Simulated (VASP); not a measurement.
Runs of VASP 6.6.1 on GeCl2. The structure is that of space group Fm-3m (No. 225), or close to it. The cells are those of the table. 

```csv
spin,cell,smearing,gap on the mesh (eV),pressure (GPa)
collinear,"a = 4.633 Å, angles 60.0°, 3 atoms",gaussian 0.02 eV,2.62,1.4
off,"a = 4.681 Å, angles 60.0°, 3 atoms",gaussian 0.02 eV,2.68,(a)
off,"a = 4.585 Å, angles 60.0°, 3 atoms",tetrahedron,2.54,(b)
off,"a = 4.681 Å, angles 60.0°, 3 atoms",gaussian 0.01 eV,2.68,-0.2
```

Alike in all rows: task single point; level PBE; potentials or basis VASP PAW PBE potentials, release 64 (Ge_d, Cl); k mesh 6 × 6 × 6; cutoff (eV) 500.

Task: Estimate the missing entries.

Result: (a) -0.1; (b) 3.0.

A k mesh can miss the band edges, and the runs leave out spin-orbit coupling on Ge.

Cost: 4 timed runs behind this (PBE single point; inputs of 3 atoms) needed 17 to 62 s of wall time each, on one MPI rank of AMD EPYC (Zen 3) or Intel Xeon 8481C. Launch command: `mpirun -np 1 vasp_std > vasp.out`. The hosts were shared with other jobs.
